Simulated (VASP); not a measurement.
The system is BaInGe.

```xyz
3
Lattice="4.7126 0.0000 0.0000 -2.3563 4.0812 0.0000 0.0000 0.0000 5.0944" Properties=species:S:1:pos:R:3 pbc="T T T"
Ba    0.0000    0.0000    0.0344
In    0.0000    2.7208    2.7283
Ge    2.3563    1.3604    2.3317
```

- Program: VASP 6.6.1
- Task: relaxation of cell and atoms
- Functional: PBEsol
- Potentials or basis: VASP PAW PBE potentials, release 64 (Ba_sv, In_d, Ge_d)
- Cutoff: 500 eV
- k mesh: 6 × 6 × 5
- Occupations: fermi-dirac, width 0.05 eV
- Spin: no spin polarisation

At the start: pressure -2.5 GPa; volume 32.66 Å³/atom.

Problem. How do energy, volume and symmetry change on relaxing?

Solution. Over 12 steps the energy falls by 19.5 meV/atom and the volume is 30.71 Å³/atom (-6.0 %); space group P3m1 (No. 156, to 0.1 Å) before and after.

Step by step:
```csv
step,energy change (eV),largest force (eV/Å),pressure (GPa),volume (Å³)
1,0.0000,0.0454,-2.48,97.98
2,-0.0542,0.0547,0.43,90.97
3,-0.0554,0.0535,0.02,91.78
4,-0.0554,0.0533,-0.03,91.91
5,-0.0556,0.0521,-0.04,91.93
6,-0.0562,0.0486,-0.05,92.01
7,-0.0571,0.0430,-0.06,92.16
8,-0.0576,0.0287,-0.08,92.45
9,-0.0579,0.0247,-0.05,92.40
10,-0.0585,0.0119,0.01,92.24
11,-0.0582,0.0297,0.14,91.93
12,-0.0586,0.0085,0.06,92.13
```

Final structure:
```xyz
3
Lattice="4.5740 0.0000 0.0000 -2.2870 3.9612 0.0000 0.0000 0.0000 5.0848" Properties=species:S:1:pos:R:3 pbc="T T T"
Ba    0.0000    0.0000    0.0594
In    0.0000    2.6408    2.7782
Ge    2.2870    1.3204    2.2472
```

Caveat: the PAW data sets were made with another functional, which shifts forces and pressure a little.

Cost: the PBEsol cell relaxation behind this (3 atoms in its input) took 4.8 min of wall time on one MPI rank of Intel Xeon 8481C. Command: `mpirun -np 1 vasp_std > vasp.out`. The host was shared, so the time is rough.
